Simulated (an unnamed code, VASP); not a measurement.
YAl7N8 in VASP and in the unnamed code

POSCAR

```
YAl7N8
1.0
    3.1921404571     -0.0214751083      5.0848961774
    3.1921404571      0.0214751083     -5.0848961774
   -3.1921404571      5.5642344291     -0.0233967361
Y Al N
1 7 8
Direct
    0.1555941449      0.1831336018      0.3387277422
    0.1562284542      0.1844167350      0.8348339198
    0.6502312882      0.6796478588      0.3298791425
    0.6504171893      0.6786054701      0.8348339198
    0.0704671261      0.5947295677      0.1626560789
    0.5679265066      0.0921889482      0.1626560789
    0.0674722503      0.6026923228      0.6701645777
    0.5748126139      0.0931094133      0.6679220317
    0.3841678805      0.9504748223      0.3346426983
    0.8720318231      0.4600509867      0.3320828053
    0.3711399583      0.9661456251      0.8319242567
    0.8657786361      0.4607843028      0.8319242567
    0.2912792960      0.3874336658      0.1567434732
    0.2897549096      0.3970412504      0.6867961645
    0.7693098029      0.8654641727      0.1567434732
    0.7913881198      0.8760812565      0.6674693809
```

The input INCAR.step1:

```
  ALGO = Normal
  EDIFF = 1E-4
  ENCUT = 520
  GGA = PE
  ISMEAR = 0
  LASPH = True
  LCHARG = False
  LREAL = Auto
  LWAVE = True
  NBANDS = 50
  NELM = 60
  PREC = Accurate
  SIGMA = 0.01
```

The input INCAR.step2:

```
  ALGO = Normal
  EDIFF = 1E-6
  ENCUT = 520
  ISIF = 2
  ISMEAR = 0
  ISTART = 1
  LASPH = True
  LCHARG = True
  LELF = True
  LMIXTAU = True
  LREAL = Auto
  LVHAR = True
  LWAVE = False
  METAGGA = R2SCAN
  NBANDS = 50
  NELM = 60
  PREC = Accurate
  SIGMA = 0.01
```

The input KPOINTS:

```
k-points
0
Gamma
  6 6 6
```

Input for the unnamed code:

```yaml
crystal:
  lattice:
    - [3.1921404571, -0.0214751083, 5.0848961774]
    - [3.1921404571, 0.0214751083, -5.0848961774]
    - [-3.1921404571, 5.5642344291, -0.0233967361]
  atoms:
    - { symbol: "Y", position: [0.1555941449, 0.1831336018, 0.3387277422] }
    - { symbol: Al, position: [0.1562284542, 0.184416735, 0.8348339198] }
    - { symbol: Al, position: [0.6502312882, 0.6796478588, 0.3298791425] }
    - { symbol: Al, position: [0.6504171893, 0.6786054701, 0.8348339198] }
    - { symbol: Al, position: [0.0704671261, 0.5947295677, 0.1626560789] }
    - { symbol: Al, position: [0.5679265066, 0.0921889482, 0.1626560789] }
    - { symbol: Al, position: [0.0674722503, 0.6026923228, 0.6701645777] }
    - { symbol: Al, position: [0.5748126139, 0.0931094133, 0.6679220317] }
    - { symbol: "N", position: [0.3841678805, 0.9504748223, 0.3346426983] }
    - { symbol: "N", position: [0.8720318231, 0.4600509867, 0.3320828053] }
    - { symbol: "N", position: [0.3711399583, 0.9661456251, 0.8319242567] }
    - { symbol: "N", position: [0.8657786361, 0.4607843028, 0.8319242567] }
    - { symbol: "N", position: [0.291279296, 0.3874336658, 0.1567434732] }
    - { symbol: "N", position: [0.2897549096, 0.3970412504, 0.6867961645] }
    - { symbol: "N", position: [0.7693098029, 0.8654641727, 0.1567434732] }
    - { symbol: "N", position: [0.7913881198, 0.8760812565, 0.6674693809] }
basis:
  ecutwfc: 500
  xc_grid: 2
kpoints:
  mp_grid: { grid: [6, 6, 6] }
hamiltonian:
  xc: r2scan
  pseudopotentials: { kind: paw, paw: { folder: soft_1 } }
scf:
  occupations: { method: fixed }
output:
  forces: true
  stress: true
  eigenvalues: true
  polarization: {}
```

Change from the starting cell: polar distortion scaled by 0.55.

Alike in both runs: task single point; functional r2SCAN; k mesh 6 × 6 × 6; no spin polarisation.

|  | VASP | unnamed code |
| --- | --- | --- |
| version | VASP 6.6.1 | unnamed code |
| potentials or method | VASP PAW PBE potentials, release 64 (Y_sv, Al, N) | scalar-relativistic, plane waves, PAW |
| plane-wave cutoff (eV) | 520 | 500 |
| occupations | gaussian, width 0.01 eV | fixed |
| valence electrons in the cell | 72 | 72 |

```tsv
	VASP	unnamed code	unnamed code less VASP
gap on the k mesh at the Fermi level (eV)	3.37	3.34	-0.029
least direct gap on the mesh (eV)	3.37	3.34	-0.029
pressure (GPa)	4.3	4.6	+0.24
traceless stress, the component that is largest in VASP (GPa)	-14.82	-14.66	+0.163
rms of the force components (eV/Å)	1.257	1.246	-0.0115
```

VASP's potentials were made for PBE, not for r2SCAN. Atom by atom the forces differ by 0.013 eV/Å (rms over components).

Cost of the runs:

- unnamed code: 34 s of wall time on 8 threads of an Intel Xeon Platinum 8488C (Sapphire Rapids), started by `dft run input.yaml --threads 8 --pin off --max-ram 24576MiB --backend cpu --events-out ev --progress --plain --runs-dir out`.

Each run was timed once on a shared host, so it is rough. A time includes anything else that the run computed. The unnamed code was a development build.
